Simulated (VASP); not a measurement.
Runs of VASP 6.6.1 on Si. The structure is that of space group C2/m (No. 12), or close to it. The cells are those of the table. 

| cell | gap on the mesh (eV) | pressure (GPa) | largest force (eV/Å) |
| --- | --- | --- | --- |
| a = 3.840, b = 3.840, c = 9.423 Å, angles 87.1, 87.1, 60.0°, 6 atoms | (a) | 0.1 | 0.73 |
| a = 3.840, b = 3.840, c = 10.648 Å, angles 66.1, 66.1, 60.0°, 6 atoms | none | -1.3 | 1.08 |
| a = 3.840, b = 3.840, c = 10.175 Å, angles 70.7, 70.7, 60.0°, 6 atoms | none | -1.5 | 0.48 |
| a = 3.840, b = 3.840, c = 9.807 Å, angles 75.8, 75.8, 60.0°, 6 atoms | none | -0.7 | 0.48 |
| a = 3.840, b = 3.840, c = 9.553 Å, angles 81.3, 81.3, 60.0°, 6 atoms | none | -0.7 | 1.09 |

Alike in all rows: task single point; level r2SCAN; potentials or basis VASP PAW PBE potentials, release 64 (Si); no spin polarisation; k mesh 8 × 8 × 3; cutoff (eV) 520; smearing gaussian 0.05 eV.

Question: Estimate the missing entries.

Answer: (a) 0.27.

Caveats: the PAW data sets were made with another functional, which shifts forces and pressure a little; the stress differs along the axes, from -3 to 2 GPa (at least some runs); the stress differs along the axes, from -3 to 4 GPa (at least some runs); the stress differs along the axes, from -8 to 3 GPa (at least some runs).

A k mesh can miss the band edges.

A gap of «none» marks levels without a gap at the run's occupations.

Run times: 5 timed runs behind this (r2SCAN single point; inputs of 6 atoms) took 7.8 to 14 min of wall time each (median 12 min), on one MPI rank of virtual AMD Turin. Launch command: `mpirun -np 1 vasp_std > vasp.out`. The hosts were shared with other jobs, which can slow a run.
